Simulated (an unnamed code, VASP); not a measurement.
**TaGe3W2: VASP beside the unnamed code**

```
CELL_PARAMETERS angstrom
3.70165 0.00000 0.00000
0.00000 3.70165 0.00000
0.00000 0.00000 7.60209
ATOMIC_POSITIONS crystal
Ta 0.50000 0.50000 0.00000
Ge 0.00000 0.00000 0.00000
Ge 0.50000 0.00000 0.61983
Ge 0.00000 0.50000 0.38017
W 0.50000 0.00000 0.26415
W 0.00000 0.50000 0.73585
```

Change from the starting cell: species swapped into the Mn3CoAs2 type (P-4m2, No. 115).

Alike in both runs: functional PBE; k mesh 6 × 6 × 2; occupations gaussian, width 0.1 eV; no spin polarisation.

The unnamed code relaxed the structure, and its values are those at the end. VASP's run is a single point on that final structure, the one shown.

|  | VASP | unnamed code |
| --- | --- | --- |
| version | VASP 6.6.1 | unnamed code |
| potentials or method | VASP PAW PBE potentials, release 64 (Ta_pv, Ge_d, W_sv) | scalar-relativistic, plane waves, PAW |
| plane-wave cutoff (eV) | 520 | 420 |
| valence electrons in the cell | 81 | 83 |

The unnamed code gave:

| Item | Value |
| --- | --- |
| gap on the k mesh at the Fermi level (eV) | none |
| pressure (GPa) | 0.0 |

Q: What did VASP give for the same quantities?

A: gap on the k mesh at the Fermi level (eV): none; pressure (GPa): 0.3.

A gap of «none» marks a metal or a gap that the smearing closes. VASP's potentials hold 81 valence electrons a cell and the unnamed code's 83, so a difference there can come from the potentials and not from the codes.

The k mesh is coarse, so the values compare programs but aren't converged. Neither program's run includes spin-orbit coupling.

How long it took:

|  | VASP | unnamed code |
| --- | --- | --- |
| wall time | not given | 38 s |
| run on | 1 core | 1 thread |
| processor | Intel Xeon Platinum 8488C (Sapphire Rapids) | Arm Neoverse V2 |
| launch command | `mpirun -np 1 vasp_std > vasp.out` | `dft run input.yaml --threads 1 --pin off --max-ram 2560MiB --backend cpu --events-out ev --progress --plain --runs-dir out` |

Each time is that of a single run on a host shared with other jobs, which can slow it. The unnamed code's time covers its whole relaxation, of 4 steps. The unnamed code was a development build. These times show the scale of the cost.
